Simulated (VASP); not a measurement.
Set up this calculation in VASP 6.6.1, as the native input.

```yaml
Task: single point
Functional: PBEsol
Potentials_or_basis: VASP PAW PBE potentials, release 64 (Be, Sb, P)
Cutoff: 600 eV
k_mesh: 4 × 4 × 4
Occupations: gaussian, width 0.1 eV
Spin: no spin polarisation
Dipole_correction: no
Further_INCAR_settings: ALGO = Normal; EDIFF = 1e-06; NBANDS = 16
```

The structure of Be3SbP lies in POSCAR:

```
Be3SbP
1.0
    4.0472639201      0.0000000000      0.0000000000
    0.0000000000      4.0472639201      0.0000000000
    0.0000000000      0.0000000000      4.0472639201
Be Sb P
3 1 1
Direct
    0.0000000000      0.5000000000      0.5000000000
    0.5000000000      0.0000000000      0.5000000000
    0.5000000000      0.5000000000      0.0000000000
    0.0000000000      0.0000000000      0.0000000000
    0.5000000000      0.5000000000      0.5000000000
```

The input as run:

INCAR

```
SYSTEM = Be3SbP
  PREC = Accurate
  ENCUT = 600
  EDIFF = 1E-6
  ISMEAR = 0
  SIGMA = 0.1
  LREAL = .FALSE.
  LASPH = .TRUE.
  NELM = 120
  ALGO = Normal
  ISIF = 2
  LWAVE = .FALSE.
  LCHARG = .FALSE.
  GGA = PS
  NBANDS = 16
  GGA_COMPAT = .FALSE.
```

KPOINTS

```
Automatic mesh
0
G
  4 4 4
  0 0 0
```

Potentials or basis: VASP PAW PBE potentials, release 64 (Be, Sb, P).

Run with:

```sh
$ cat potpaw_PBE.64/Be/POTCAR potpaw_PBE.64/Sb/POTCAR potpaw_PBE.64/P/POTCAR > POTCAR
$ mpirun -np 1 vasp_std > vasp.out
```

Results of the run:

```json
{
  "Pressure": "12.9 GPa",
  "Band gap on the k mesh": "zero (bands 8 and 9 overlap by 0.69 eV)"
}
```

Caveat: the k points lie up to 0.39 Å⁻¹ apart, too coarse for converged energies and pressures of a metal; the PAW data sets were made with another functional, which shifts forces and pressure a little; spin-orbit coupling is left out, which moves the levels of the heavy elements.

It took 6.5 s on 1 thread of Intel Xeon 8481C (shared host), peak memory 0.18 GiB.
